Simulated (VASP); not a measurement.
# InO in VASP: single point with r2SCAN

Aim: the single point of InO with r2SCAN.

Everything below comes from runs of VASP 6.6.1. Logs are shortened: lines on timing, memory, paths and dates and some standing lists are left out, and cuts for length are marked.

**1. The cell of the first run**

The cell holds a slab with vacuum, 4 atoms: a = 3.298 Å, b = 3.415 Å, c = 15.877 Å, α = 90.00°, β = 90.00°, γ = 118.87°.

**2. Single point, r2SCAN (strain -0.0450 x Voigt [1, 0, 0, 0, 0, 0])**

The input, POSCAR:

```
InO
1.0
    3.2982011802      0.0000000000      0.0000000000
   -1.6491005901      2.9909172868      0.0000000000
    0.0000000000      0.0000000000     15.8771000000
In O
2 2
Direct
    0.6666666667      0.3333333333      0.5900210000
    0.6666666667      0.3333333333      0.4099790000
    0.0000000000      0.0000000000      0.6398670000
    0.0000000000      0.0000000000      0.3601330000
```

The input, INCAR.step1:

```
SYSTEM = InO
  PREC = Accurate
  ENCUT = 660
  ISMEAR = 0
  SIGMA = 0.05
  LREAL = .False.
  LASPH = .True.
  NELM = 120
  NBANDS = 27
  GGA = PE
  ALGO = Normal
  EDIFF = 1E-5
  LWAVE = .True.
  LCHARG = .False.
  GGA_COMPAT = .False.
```

The input, INCAR.step2:

```
SYSTEM = InO
  PREC = Accurate
  ENCUT = 660
  EDIFF = 1E-6
  ISMEAR = 0
  SIGMA = 0.05
  LREAL = .False.
  LASPH = .True.
  NELM = 120
  ALGO = Normal
  ISIF = 2
  LWAVE = .False.
  LCHARG = .True.
  METAGGA = R2SCAN
  LMIXTAU = .True.
  LELF = .True.
  LVHAR = .True.
  NBANDS = 27
  ISTART = 1
  GGA_COMPAT = .False.
```

The input, KPOINTS:

```
regular mesh
0
Gamma
  12 12 2
  0 0 0
```

Potentials or basis: VASP PAW PBE potentials, release 64 (In_d, O).

Command:

```bash
$ cat potpaw_PBE.64/In_d/POTCAR potpaw_PBE.64/O/POTCAR > POTCAR
$ cp INCAR.step1 INCAR
$ mpirun -np 1 vasp_std > vasp.out
$ cp INCAR.step2 INCAR
$ mpirun -np 1 vasp_std > vasp.out
```

OUTCAR:

```text
SYSTEM = InO
   PREC = Accurate
   ENCUT = 660
   EDIFF = 1E-6
   ISMEAR = 0
   LREAL = .False.
   LASPH = .True.
   NELM = 120
   ISIF = 2
   METAGGA = R2SCAN
   ISTART = 1

 ion  position               nearest neighbor table
   1  0.667  0.333  0.590-   3 2.08   3 2.08   3 2.15   2 2.86
   2  0.667  0.333  0.410-   4 2.08   4 2.08   4 2.15   1 2.86
   3  0.000  0.000  0.640-   1 2.08   1 2.08   1 2.15
   4  0.000  0.000  0.360-   2 2.08   2 2.08   2 2.15

  LATTYP: Found a base centered orthorhombic cell.
 ALAT       =     3.2982011802
 B/A-ratio  =     1.8136657671
 C/A-ratio  =     4.8138664480

  Lattice vectors:

 A1 = (   1.6491005901,  -2.9909172868,   0.0000000000)
 A2 = (   1.6491005901,   2.9909172868,   0.0000000000)
 A3 = (   0.0000000000,   0.0000000000,  15.8771000000)

Analysis of symmetry for initial positions (statically):
=====================================================================
 Subroutine PRICEL returns:
 Original cell was already a primitive cell.

 Routine SETGRP: Setting up the symmetry group for a
 base centered orthorhombic supercell.

 Subroutine GETGRP returns: Found  4 space group operations
 (whereof  4 operations were pure point group operations)
 out of a pool of  8 trial point group operations.

The static configuration has the point symmetry C_2v.

Analysis of symmetry for dynamics (positions and initial velocities):
=====================================================================
 Subroutine PRICEL returns:
 Original cell was already a primitive cell.

 Routine SETGRP: Setting up the symmetry group for a
 base centered orthorhombic supercell.

 Subroutine GETGRP returns: Found  4 space group operations
 (whereof  4 operations were pure point group operations)
 out of a pool of  8 trial point group operations.

The dynamic configuration has the point symmetry C_2v.

 Subroutine INISYM returns: Found  4 space group operations
 (whereof  4 operations are pure point group operations),
 and found     1 'primitive' translations

----------------------------------------------------------------------------------------

                                     Primitive cell

  volume of cell :     156.6220

  direct lattice vectors                    reciprocal lattice vectors
     3.298201180  0.000000000  0.000000000     0.303195574  0.167172794  0.000000000
    -1.649100590  2.990917287  0.000000000     0.000000000  0.334345588  0.000000000
     0.000000000  0.000000000 15.877100000     0.000000000  0.000000000  0.062983794

  length of vectors
     3.298201180  3.415423689 15.877100000     0.346228681  0.334345588  0.062983794

  position of ions in fractional coordinates (direct lattice)
     0.666666667  0.333333333  0.590021000
     0.666666667  0.333333333  0.409979000
     0.000000000  0.000000000  0.639867000
     0.000000000  0.000000000  0.360133000

  ion indices of the primitive-cell ions
   primitive index   ion index
                 1           1
                 2           2
                 3           3
                 4           4

----------------------------------------------------------------------------------------

 KPOINTS: regular mesh

Automatic generation of k-mesh.
 Grid dimensions read from file:
 generate k-points for:   12   12    2

 Generating k-lattice:

  Cartesian coordinates                     Fractional coordinates (reciprocal lattice)
     0.025266298  0.013931066  0.000000000     0.083333333  0.000000000  0.000000000
     0.000000000  0.027862132  0.000000000     0.000000000  0.083333333  0.000000000
     0.000000000  0.000000000  0.031491897     0.000000000  0.000000000  0.500000000

  Length of vectors
     0.028852390  0.027862132  0.031491897

  Shift w.r.t. Gamma in fractional coordinates (k-lattice)
     0.000000000  0.000000000  0.000000000

 Subroutine IBZKPT returns following result:
 ===========================================

 Found     86 irreducible k-points:

 Following reciprocal coordinates:
            Coordinates               Weight
  0.000000  0.000000  0.000000      1.000000
  0.083333  0.000000  0.000000      4.000000
  0.166667  0.000000  0.000000      4.000000
  0.250000  0.000000  0.000000      4.000000
  0.333333  0.000000  0.000000      4.000000
  0.416667  0.000000  0.000000      4.000000
[... 16 lines left out ...]
  0.333333  0.166667  0.000000      4.000000
  0.416667  0.166667  0.000000      4.000000
 [... further k-points ...]
   k-points           NKPTS =     86   k-points in BZ     NKDIM =     86   number of bands    NBANDS=     27
   number of dos      NEDOS =    301   number of ions     NIONS =      4
   total plane-waves  NPLWV = 117600
   dimension x,y,z NGX =    28 NGY =   30 NGZ =  140
   dimension x,y,z NGXF=    56 NGYF=   60 NGZF=  280
   ions per type =               2   2
   NGX,Y,Z   is equivalent  to a cutoff of  14.11, 14.60, 14.66 a.u.
   NGXF,Y,Z  is equivalent  to a cutoff of  28.23, 29.21, 29.32 a.u.
 SYSTEM =  InO
   PREC   = accura    normal or accurate (medium, high low for compatibility)
   ISTART =      1    job   : 0-new  1-cont  2-samecut
   ICHARG =      0    charge: 1-file 2-atom 10-const
   ISPIN  =      1    spin polarized calculation?
   LNONCOLLINEAR =      F non collinear calculations
   LSORBIT =      F    spin-orbit coupling
   LASPH  =      T    aspherical Exc in radial PAW
   ENCUT  =  660.0 eV  48.51 Ry    6.96 a.u.   6.91  7.15 33.26*2*pi/ulx,y,z
   NELM   =    120;   NELMIN=  2; NELMDL=  0     # of ELM steps
   EDIFF  = 0.1E-05   stopping-criterion for ELM
   LREAL  =      F    real-space projection
   EDIFFG = 0.1E-04   stopping-criterion for IOM
   NSW    =      0    number of steps for IOM
   IBRION =     -1    ionic relax: 0-MD 1-quasi-New 2-CG
   NFREE  =      0    steps in history (QN), initial steepest desc. (CG)
   ISIF   =      2    stress and relaxation
   ISYM   =      2    0-nonsym 1-usesym 2-fastsym
   POTIM  = 0.5000    time-step for ionic-motion
   TEBEG  =    0.0;   TEEND  =   0.0 temperature during run
   PSTRESS=    0.0 pullay stress
   NELECT =      38.0000    total number of electrons
   NUPDOWN=      -1.0000    fix difference up-down
   EMIN   =  10.00;   EMAX   =-10.00  energy-range for DOS
   EFERMI =   0.00;   METHOD = LEGACY
   ISMEAR =     0;   SIGMA  =   0.05  broadening in eV -4-tet -1-fermi 0-gaus
   EFERMI_NEDOS =   21; number of points for ismear=-14 and -15
   IALGO  =     38    algorithm
   IMIX   =      4    mixing-type and parameters
     AMIX     =   0.40;   BMIX     =  1.00
     AMIX_MAG =   1.60;   BMIX_MAG =  1.00
  volume/ion in A,a.u.               =      39.16       264.23
  Fermi-wavevector in a.u.,A,eV,Ry     =   1.021061  1.929526 14.184972  1.042566
  Thomas-Fermi vector in A             =   2.154665
   LORBIT       =      0    0 simple, 1 ext, 2 COOP (PROOUT), +10 PAW based schemes
   METAGGA = R2SCAN    functional components
   LHFCALC =     F    Hartree Fock is set to
   AEXX    =    0.0000 exact exchange contribution
   IVDW    =     0    specifies the selected vdW correction
   LEPSILON=     F    determine dielectric tensor
   LRPA    =     F    only Hartree local field effects (RPA)
 non-spin polarized calculation
 Gauss-broadening in eV      SIGMA  =   0.05
  energy-cutoff  :      660.00
  volume of cell :      156.62
 maximum number of plane-waves:      6066
   NGX = 13   NGY = 15   NGZ = 67

 number of electron      38.0000000 magnetization

 Free energy of the ion-electron system (eV)
  ---------------------------------------------------
  ext. energy  EPLUGINS =         0.00000000
  ---------------------------------------------------
  free energy    TOTEN  =       -62.07418540 eV

  energy without entropy =      -62.07418540  energy(sigma->0) =      -62.07418540

 E-fermi :  -1.3492     XC(G=0):  -5.0587

 val. band max:       -1.5594878579   @ k =   0.3333   0.3333   0.5000
 cond. band min:      -0.8703949373   @ k =   0.0000   0.0000   0.5000
 fundamental gap:      0.6890929206
 Fermi energy:        -1.3492203996

 k-point     1 :       0.0000    0.0000    0.0000
  band No.  band energies     occupation
      1     -20.7144      2.00000
      2     -20.6956      2.00000
      3     -15.7231      2.00000
      4     -15.6777      2.00000
      5     -15.6741      2.00000
      6     -15.6270      2.00000
[... 19 lines left out ...]
     26       8.5147      0.00000
     27       9.2211      0.00000

 k-point     2 :       0.0833    0.0000    0.0000
  band No.  band energies     occupation
      1     -20.7022      2.00000
      2     -20.6845      2.00000
      3     -15.7110      2.00000
      4     -15.6769      2.00000
      5     -15.6523      2.00000
      6     -15.6050      2.00000
[... 19 lines left out ...]
     26       7.9369      0.00000
     27       8.5984      0.00000

 k-point     3 :       0.1667    0.0000    0.0000
  band No.  band energies     occupation
      1     -20.6712      2.00000
      2     -20.6563      2.00000
      3     -15.6982      2.00000
      4     -15.6284      2.00000
      5     -15.5820      2.00000
      6     -15.5397      2.00000
[... 19 lines left out ...]
     26       7.5285      0.00000
     27       8.1741      0.00000

 k-point     4 :       0.2500    0.0000    0.0000
  band No.  band energies     occupation
      1     -20.6342      2.00000
      2     -20.6224      2.00000
      3     -15.6699      2.00000
      4     -15.5632      2.00000
      5     -15.4898      2.00000
      6     -15.4514      2.00000
[... 19 lines left out ...]
     26       7.7235      0.00000
     27       8.1083      0.00000
[... 516 lines left out ...]
      4     -15.5513      2.00000
      5     -15.4510      2.00000
      6     -15.4410      2.00000
[... 19 lines left out ...]
     26       7.4234      0.00000
     27       9.0177      0.00000

 k-point    23 :       0.3333    0.1667    0.0000
  band No.  band energies     occupation
      1     -20.5783      2.00000
      2     -20.5704      2.00000
      3     -15.6099      2.00000
      4     -15.5612      2.00000
      5     -15.4545      2.00000
      6     -15.4013      2.00000
[... 19 lines left out ...]
     26       8.3350      0.00000
     27       9.1620      0.00000

 k-point    24 :       0.4167    0.1667    0.0000
  band No.  band energies     occupation
      1     -20.5727      2.00000
      2     -20.5651      2.00000
      3     -15.6016      2.00000
      4     -15.5665      2.00000
      5     -15.4568      2.00000
      6     -15.3823      2.00000
[... 19 lines left out ...]
     26       8.5120      0.00000
     27       9.2085      0.00000

 [... further k-points ...]

------------------------ aborting loop because EDIFF is reached ----------------------------------------

  FORCE on cell =-STRESS in cart. coord.  units (eV):
  Direction    XX          YY          ZZ          XY          YZ          ZX
  --------------------------------------------------------------------------------------
  -------------------------------------------------------------------------------------
  Total        3.0915921     -0.0010937     -0.3334952      0.0000000      0.0000000      0.0000000
  in kB       31.6256925     -0.0111879     -3.4115164      0.0000000      0.0000000      0.0000000
  external PRESSURE =       9.4009961 kB  Pullay stress =       0.0000000 kB

 VOLUME and BASIS-vectors are now :
 -----------------------------------------------------------------------------
  energy-cutoff  :      660.00
  volume of cell :      156.62
      direct lattice vectors                 reciprocal lattice vectors
     3.298201180  0.000000000  0.000000000     0.303195574  0.167172794  0.000000000
    -1.649100590  2.990917287  0.000000000     0.000000000  0.334345588  0.000000000
     0.000000000  0.000000000 15.877100000     0.000000000  0.000000000  0.062983794

 POSITION                                       TOTAL-FORCE (eV/Angst)
 -----------------------------------------------------------------------------------
      1.64910      0.99697      9.36782        -0.000000      0.384060     -0.263327
      1.64910      0.99697      6.50928        -0.000000      0.384060      0.263327
      0.00000      0.00000     10.15923         0.000000     -0.384060      0.117643
      0.00000      0.00000      5.71787         0.000000     -0.384060     -0.117643
 -----------------------------------------------------------------------------------
    total drift:                               -0.000004      0.000017     -0.000000

  FREE ENERGIE OF THE ION-ELECTRON SYSTEM (eV)
  ---------------------------------------------------
  free  energy   TOTEN  =       -62.0741854040 eV

  energy  without entropy=      -62.0741854040  energy(sigma->0) =      -62.07418540
```

It took 58 min on 1 thread of Intel Xeon 8259CL, shared host; peak memory 0.68 GiB.

What came out:

```yaml
Free_energy: -62.0742 eV
Largest_force: 0.466 eV/Å
Band_gap_on_the_k_mesh: 0.69 eV (least direct gap 1.63 eV)
```

Forces in eV/Å, atoms in the order of the input:
```
In   0.000  0.384 -0.263
In   0.000  0.384  0.263
O    0.000 -0.384  0.118
O    0.000 -0.384 -0.118
```

Caveat: the cell differs from its parent crystal (strain -0.0450 x Voigt [1, 0, 0, 0, 0, 0]); the PAW data sets were made with another functional, which shifts forces and pressure a little; spin-orbit coupling is left out, which moves the levels of the heavy elements.
